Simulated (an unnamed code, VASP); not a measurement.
One calculation of Al3NiIr, two programs

```
Al Ni Ir
1.0
     5.10120    0.00000    0.00000
    -2.55060    4.41777    0.00000
     0.00000    0.00000    4.83351
Al Ni Ir
3 1 1
Direct
  0.50000 0.00000 0.00000
  0.00000 0.50000 0.00000
  0.50000 0.50000 0.00000
  0.00000 0.00000 0.50000
  0.00000 0.00000 0.00000
```

Alike in both runs: functional PBE; k mesh 6 × 6 × 4; occupations gaussian, width 0.1 eV; collinear spin.

The unnamed code relaxed the structure, and its values are those at the end. VASP's run is a single point on that final structure, the one shown.

|  | VASP | unnamed code |
| --- | --- | --- |
| version | VASP 6.6.1 | unnamed code |
| potentials or method | VASP PAW PBE potentials, release 64 (Al, Ni, Ir) | scalar-relativistic, plane waves, PAW |
| plane-wave cutoff (eV) | 520 | 420 |
| valence electrons in the cell | 28 | 44 |

VASP gave:

```
gap on the k mesh at the Fermi level (eV)                     : none
pressure (GPa)                                                : 0.1
net moment per atom (μB)                                      : 0.23
size of the moment on the site where the two differ most (μB) : 0.16
```

Task: What did the unnamed code give for the same quantities?

Result: gap on the k mesh at the Fermi level (eV): none; pressure (GPa): 0.1; net moment per atom (μB): 0.23; size of the moment on the site where the two differ most (μB): 0.14.

Site moments also hang on the region over which each program counts them. A gap of «none» marks a metal or a gap that the smearing closes. VASP's potentials hold 28 valence electrons a cell and the unnamed code's 44, so a difference there can come from the potentials and not from the codes. The unnamed code's warnings: seeded moment not kept.

Neither program's run includes spin-orbit coupling.

Cost of the runs:

|  | unnamed code | VASP |
| --- | --- | --- |
| wall time | 152 s | not given |
| run on | 1 thread | 1 core |
| processor | Arm Neoverse V1 | Intel Xeon Platinum 8124M (Skylake/Cascade Lake) |
| launch command | `dft run input.yaml --threads 1 --pin off --max-ram 2560MiB --backend cpu --events-out ev --progress --plain --runs-dir out` | `mpirun -np 1 vasp_std > vasp.out` |

Each time is that of a single run on a host shared with other jobs, which can slow it. The unnamed code's time covers its whole relaxation, of 21 steps. The unnamed code was a development build.
